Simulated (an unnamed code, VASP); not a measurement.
## B2C in VASP and in the unnamed code

INCAR

```
PREC = Accurate
ENCUT = 520
EDIFF = 1E-6
ISMEAR = 0
SIGMA = 0.2
LREAL = Auto
LASPH = T
NELM = 100
ALGO = Normal
ISIF = 2
LWAVE = F
LCHARG = F
GGA = PE
NBANDS = 58
```

File KPOINTS:

```
regular mesh
0
Gamma
  4 4 4
```

File POSCAR:

```
B2C
1.0
   -5.5126292648      0.0005998563     -0.0067705590
   -0.0003388156     -5.5465373597     -0.0005886860
    1.0317012686      1.7717725339      5.9846268640
B C
16 8
Direct
    0.5449010094      0.2061769933      0.8692416404
    0.0449010094      0.2061769933      0.8692416404
    0.5365706621      0.7074848268      0.8587811361
    0.0365706621      0.7074848268      0.8587811361
    0.7741729028      0.3025841179      0.6497429910
    0.2741729028      0.3025841179      0.6497429910
    0.7728295373      0.9400498862      0.6175067841
    0.2728295373      0.9400498862      0.6175067841
    0.9634293379      0.2925151732      0.1412188639
    0.4634293379      0.2925151732      0.1412188639
    0.9550989906      0.7938230067      0.1307583596
    0.4550989906      0.7938230067      0.1307583596
    0.7271704627      0.0599501138      0.3824932159
    0.2271704627      0.0599501138      0.3824932159
    0.7258270972      0.6974158821      0.3502570090
    0.2258270972      0.6974158821      0.3502570090
    0.5494280219      0.9169824419      0.7458920069
    0.0494280219      0.9169824419      0.7458920069
    0.5433549824      0.4225325752      0.7441678359
    0.0433549824      0.4225325752      0.7441678359
    0.9505719781      0.0830175581      0.2541079931
    0.4505719781      0.0830175581      0.2541079931
    0.9566450176      0.5774674248      0.2558321641
    0.4566450176      0.5774674248      0.2558321641
```

Input for the unnamed code:

```yaml
crystal:
  lattice:
    - [-5.5126292648, 0.0005998563, -0.006770559]
    - [-0.0003388156, -5.5465373597, -0.000588686]
    - [1.0317012686, 1.7717725339, 5.984626864]
  atoms:
    - { symbol: B, position: [0.5449010094, 0.2061769933, 0.8692416404] }
    - { symbol: B, position: [0.0449010094, 0.2061769933, 0.8692416404] }
    - { symbol: B, position: [0.5365706621, 0.7074848268, 0.8587811361] }
    - { symbol: B, position: [0.0365706621, 0.7074848268, 0.8587811361] }
    - { symbol: B, position: [0.7741729028, 0.3025841179, 0.649742991] }
    - { symbol: B, position: [0.2741729028, 0.3025841179, 0.649742991] }
    - { symbol: B, position: [0.7728295373, 0.9400498862, 0.6175067841] }
    - { symbol: B, position: [0.2728295373, 0.9400498862, 0.6175067841] }
    - { symbol: B, position: [0.9634293379, 0.2925151732, 0.1412188639] }
    - { symbol: B, position: [0.4634293379, 0.2925151732, 0.1412188639] }
    - { symbol: B, position: [0.9550989906, 0.7938230067, 0.1307583596] }
    - { symbol: B, position: [0.4550989906, 0.7938230067, 0.1307583596] }
    - { symbol: B, position: [0.7271704627, 0.0599501138, 0.3824932159] }
    - { symbol: B, position: [0.2271704627, 0.0599501138, 0.3824932159] }
    - { symbol: B, position: [0.7258270972, 0.6974158821, 0.350257009] }
    - { symbol: B, position: [0.2258270972, 0.6974158821, 0.350257009] }
    - { symbol: C, position: [0.5494280219, 0.9169824419, 0.7458920069] }
    - { symbol: C, position: [0.0494280219, 0.9169824419, 0.7458920069] }
    - { symbol: C, position: [0.5433549824, 0.4225325752, 0.7441678359] }
    - { symbol: C, position: [0.0433549824, 0.4225325752, 0.7441678359] }
    - { symbol: C, position: [0.9505719781, 0.0830175581, 0.2541079931] }
    - { symbol: C, position: [0.4505719781, 0.0830175581, 0.2541079931] }
    - { symbol: C, position: [0.9566450176, 0.5774674248, 0.2558321641] }
    - { symbol: C, position: [0.4566450176, 0.5774674248, 0.2558321641] }
basis:
  ecutwfc: 420
kpoints:
  mp_grid: { grid: [4, 4, 4] }
hamiltonian:
  xc: pbe
scf:
  occupations: { method: gaussian, width: 0.2 }
  lower_state_search: "off"
output:
  forces: true
  stress: true
  eigenvalues: true
```

Alike in both runs: task single point; functional PBE; k mesh 4 × 4 × 4; occupations gaussian, width 0.2 eV; no spin polarisation.

```csv
,VASP,unnamed code
version,VASP 6.6.1,unnamed code
potentials or method,"VASP PAW PBE potentials, release 64 (B, C)","scalar-relativistic, plane waves, PAW"
plane-wave cutoff (eV),520,420
valence electrons in the cell,80,80
```

|  | VASP | unnamed code | unnamed code less VASP |
| --- | --- | --- | --- |
| gap on the k mesh at the Fermi level (eV) | none | none | - |
| pressure (GPa) | 0.2 | 0.0 | -0.13 |
| traceless stress, the component that is largest in VASP (GPa) | -0.20 | -0.23 | -0.022 |
| rms of the force components (eV/Å) | 0.020 | 0.017 | -0.0031 |

Atom by atom the forces differ by 0.008 eV/Å (rms over components). A gap of «none» marks a metal or a gap that the smearing closes.

How long it took:

|  | VASP | unnamed code |
| --- | --- | --- |
| wall time | not given | 7.7 s |
| run on | 1 core | 4 threads |
| processor | AMD EPYC 7R13 (Zen 3) | Intel Xeon at 2.7 GHz |
| launch command | `mpirun -np 1 vasp_std > vasp.out` | `dft run input.yaml --threads 4 --pin off --max-ram 10240MiB --backend cpu --events-out ev --progress --plain --runs-dir out` |

Each time is that of a single run on a host shared with other jobs, which can slow it. A time includes anything else that the run computed. The unnamed code was a development build.
